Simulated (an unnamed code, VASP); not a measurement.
## Mg3H4O5 in VASP and in the unnamed code

Contents of POSCAR:

```
Mg3H4O5
1.0
    3.1119995425      0.0000000000      0.0000000000
   -1.5559997712      2.6950706604      0.0000000000
    0.0000000000      0.0000000000     12.7680000000
Mg H O
3 4 5
Direct
    0.0000000000      0.0000000000      0.5000000000
    0.6666666667      0.3333333333      0.9033000000
    0.3333333333      0.6666666667      0.0967000000
    0.3333333333      0.6666666667      0.3359000000
    0.6666666667      0.3333333333      0.6641000000
    0.3333333333      0.6666666667      0.7382000000
    0.6666666667      0.3333333333      0.2618000000
    0.3333333333      0.6666666667      0.4134000000
    0.6666666667      0.3333333333      0.5866000000
    0.3333333333      0.6666666667      0.8158000000
    0.6666666667      0.3333333333      0.1842000000
    0.0000000000      0.0000000000      0.0000000000
```

INCAR.step1

```
PREC = Accurate ; ENCUT = 520
ISMEAR = 0 ; SIGMA = 0.1
LREAL = F ; LASPH = T
NELM = 100 ; NBANDS = 32
GGA = PE ; ALGO = Normal
EDIFF = 1E-4 ; LWAVE = T
LCHARG = F
```

INCAR.step2

```
PREC = Accurate ; ENCUT = 520
EDIFF = 1E-6 ; ISMEAR = 0
SIGMA = 0.1 ; LREAL = F
LASPH = T ; NELM = 100
ALGO = Normal ; ISIF = 2
LWAVE = F ; LCHARG = T
METAGGA = R2SCAN ; LMIXTAU = T
LELF = T ; LVHAR = T
NBANDS = 32 ; ISTART = 1
```

File KPOINTS:

```
regular mesh
0
Gamma
  6 6 2
```

Input for the unnamed code:

```yaml
crystal:
  lattice:
    - [3.1119995425, 0.0, 0.0]
    - [-1.5559997712, 2.6950706604, 0.0]
    - [0.0, 0.0, 12.768]
  atoms:
    - { symbol: Mg, position: [0.0, 0.0, 0.5] }
    - { symbol: Mg, position: [0.6666666667, 0.3333333333, 0.9033] }
    - { symbol: Mg, position: [0.3333333333, 0.6666666667, 0.0967] }
    - { symbol: H, position: [0.3333333333, 0.6666666667, 0.3359] }
    - { symbol: H, position: [0.6666666667, 0.3333333333, 0.6641] }
    - { symbol: H, position: [0.3333333333, 0.6666666667, 0.7382] }
    - { symbol: H, position: [0.6666666667, 0.3333333333, 0.2618] }
    - { symbol: O, position: [0.3333333333, 0.6666666667, 0.4134] }
    - { symbol: O, position: [0.6666666667, 0.3333333333, 0.5866] }
    - { symbol: O, position: [0.3333333333, 0.6666666667, 0.8158] }
    - { symbol: O, position: [0.6666666667, 0.3333333333, 0.1842] }
    - { symbol: O, position: [0.0, 0.0, 0.0] }
basis:
  ecutwfc: 500
kpoints:
  mp_grid: { grid: [6, 6, 2] }
hamiltonian:
  xc: r2scan
scf:
  occupations: { method: gaussian, width: 0.1 }
  lower_state_search: "off"
output:
  forces: true
  stress: true
  eigenvalues: true
```

Alike in both runs: task single point; functional r2SCAN; k mesh 6 × 6 × 2; occupations gaussian, width 0.1 eV; no spin polarisation.

```csv
,VASP,unnamed code
version,VASP 6.6.1,unnamed code
potentials or method,"VASP PAW PBE potentials, release 64 (Mg, H, O)","scalar-relativistic, plane waves, PAW"
plane-wave cutoff (eV),520,500
valence electrons in the cell,40,64
```

|  | VASP | unnamed code | unnamed code less VASP |
| --- | --- | --- | --- |
| gap on the k mesh at the Fermi level (eV) | 4.34 | 4.38 | +0.044 |
| least direct gap on the mesh (eV) | 4.34 | 4.38 | +0.044 |
| pressure (GPa) | -8.8 | -8.2 | +0.57 |
| traceless stress, the component that is largest in VASP (GPa) | -8.66 | -9.41 | -0.748 |
| rms of the force components (eV/Å) | 0.506 | 0.575 | +0.0689 |

VASP's potentials were made for PBE, not for r2SCAN. Atom by atom the forces differ by 0.079 eV/Å (rms over components). VASP's potentials hold 40 valence electrons a cell and the unnamed code's 64, so a difference there can come from the potentials and not from the codes.

Run times:

- unnamed code: 8.7 s of wall time on 1 thread of an Arm Neoverse V2, started by `dft run input.yaml --threads 1 --pin off --max-ram 2560MiB --backend cpu --events-out ev --progress --plain --runs-dir out`.

Each run was timed once on a host shared with other jobs, which can slow it. A time includes anything else that the run computed. The unnamed code was a development build.
